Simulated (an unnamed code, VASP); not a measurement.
# InSe in VASP and in the unnamed code

Contents of INCAR:

```
  PREC = Accurate
  ENCUT = 520
  EDIFF = 1E-6
  ISMEAR = 0
  SIGMA = 0.05
  LREAL = F
  LASPH = T
  NELM = 100
  ALGO = Normal
  ISIF = 2
  LWAVE = F
  LCHARG = F
  GGA = PE
  NBANDS = 48
```

KPOINTS

```
Automatic mesh
0
Gamma
  12 12 2
```

File POSCAR:

```
InSe
1.0
    4.4167984050      0.0000000000      0.0000000000
   -2.2083992025      3.8250596221      0.0000000000
    0.0000000000      0.0000000000     16.9307742562
In Se
4 4
Direct
    0.3333333333      0.6666666667      0.1732335410
    0.6666666667      0.3333333333      0.6732335410
    0.3333333333      0.6666666667      0.3267664590
    0.6666666667      0.3333333333      0.8267664590
    0.3333333333      0.6666666667      0.6041695146
    0.6666666667      0.3333333333      0.1041695146
    0.3333333333      0.6666666667      0.8958304854
    0.6666666667      0.3333333333      0.3958304854
```

Input for the unnamed code:

```yaml
crystal:
  lattice:
    - [4.416798405, 0.0, 0.0]
    - [-2.2083992025, 3.8250596221, 0.0]
    - [0.0, 0.0, 16.9307742562]
  atoms:
    - { symbol: In, position: [0.3333333333, 0.6666666667, 0.173233541] }
    - { symbol: In, position: [0.6666666667, 0.3333333333, 0.673233541] }
    - { symbol: In, position: [0.3333333333, 0.6666666667, 0.326766459] }
    - { symbol: In, position: [0.6666666667, 0.3333333333, 0.826766459] }
    - { symbol: Se, position: [0.3333333333, 0.6666666667, 0.6041695146] }
    - { symbol: Se, position: [0.6666666667, 0.3333333333, 0.1041695146] }
    - { symbol: Se, position: [0.3333333333, 0.6666666667, 0.8958304854] }
    - { symbol: Se, position: [0.6666666667, 0.3333333333, 0.3958304854] }
basis:
  ecutwfc: 420
kpoints:
  mp_grid: { grid: [12, 12, 2] }
hamiltonian:
  xc: pbe
scf:
  occupations: { method: gaussian, width: 0.05 }
output:
  forces: true
  stress: true
  eigenvalues: true
```

Change from the starting cell: strain +0.080 along x and y, -0.080 along z, atoms carried along.

Alike in both runs: task single point; functional PBE; k mesh 12 × 12 × 2; occupations gaussian, width 0.05 eV; no spin polarisation.

|  | VASP | unnamed code |
| --- | --- | --- |
| version | VASP 6.6.1 | unnamed code |
| potentials or method | VASP PAW PBE potentials, release 64 (In_d, Se) | scalar-relativistic, plane waves, PAW |
| plane-wave cutoff (eV) | 520 | 420 |
| valence electrons in the cell | 76 | 116 |

The unnamed code gave:

* gap on the k mesh at the Fermi level (eV): none
* pressure (GPa): -2.1
* traceless stress, the component that is largest in VASP (GPa): 6.04
* rms of the force components (eV/Å): 0.812

**Question.** Estimate VASP's values.

**Answer.** gap on the k mesh at the Fermi level (eV): none; pressure (GPa): -2.1; traceless stress, the component that is largest in VASP (GPa): 6.02; rms of the force components (eV/Å): 0.807.

Atom by atom the forces differ by 0.006 eV/Å (rms over components). A gap of «none» marks a metal or a gap that the smearing closes. VASP's potentials hold 76 valence electrons a cell and the unnamed code's 116, so a difference there can come from the potentials and not from the codes.

Time and hardware:

|  | VASP | unnamed code |
| --- | --- | --- |
| wall time | not given | 17 s |
| run on | 1 core | 2 threads |
| processor | Intel Xeon 6975P-C (Granite Rapids) | Arm Neoverse V2 |
| launch command | `mpirun -np 1 vasp_std > vasp.out` | `dft run input.yaml --threads 2 --pin off --max-ram 5120MiB --backend cpu --events-out ev --progress --plain --runs-dir out` |

Each run was timed once on a host shared with other jobs, which can slow it. A time includes anything else that the run computed. The unnamed code was a development build.
